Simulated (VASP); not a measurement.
A run of VASP 6.6.1:

INCAR

```
SYSTEM = Mo
  ALGO = Fast
  EDIFF = 1E-6
  ENCUT = 520
  GGA = PS
  ISIF = 2
  ISMEAR = 0
  LASPH = .True.
  LCHARG = .False.
  LREAL = .False.
  LWAVE = .False.
  NBANDS = 66
  NELM = 100
  PREC = Accurate
  SIGMA = 0.1
```

Contents of KPOINTS:

```
k-points
0
Gamma
  8 8 8
  0 0 0
```

POSCAR

```
Mo
1.0
    4.9945525929      0.0000000000      0.0000000000
    0.0000000000      4.9945525929      0.0000000000
    0.0000000000      0.0000000000      4.9945525929
Mo
8
Direct
    0.5000000000      0.5000000000      0.5000000000
    0.0000000000      0.0000000000      0.0000000000
    0.2500000000      0.0000000000      0.5000000000
    0.5000000000      0.2500000000      0.0000000000
    0.5000000000      0.7500000000      0.0000000000
    0.7500000000      0.0000000000      0.5000000000
    0.0000000000      0.5000000000      0.7500000000
    0.0000000000      0.5000000000      0.2500000000
```

Potentials or basis: VASP PAW PBE potentials, release 64 (Mo_sv).

Command:

```bash
$ cat potpaw_PBE.64/Mo_sv/POTCAR > POTCAR
$ mpirun -np 1 vasp_std > vasp.out
```

Hardware: 1 thread of Intel(R) Xeon(R) Platinum 8488C (Sapphire Rapids), with other jobs on the host.

Q: How long does it take, and how much memory?

A: It took 4.7 min on 1 thread of Intel(R) Xeon(R) Platinum 8488C (Sapphire Rapids), on a shared host, peak memory 0.36 GiB. Counts: scf iterations 17, k points 35.
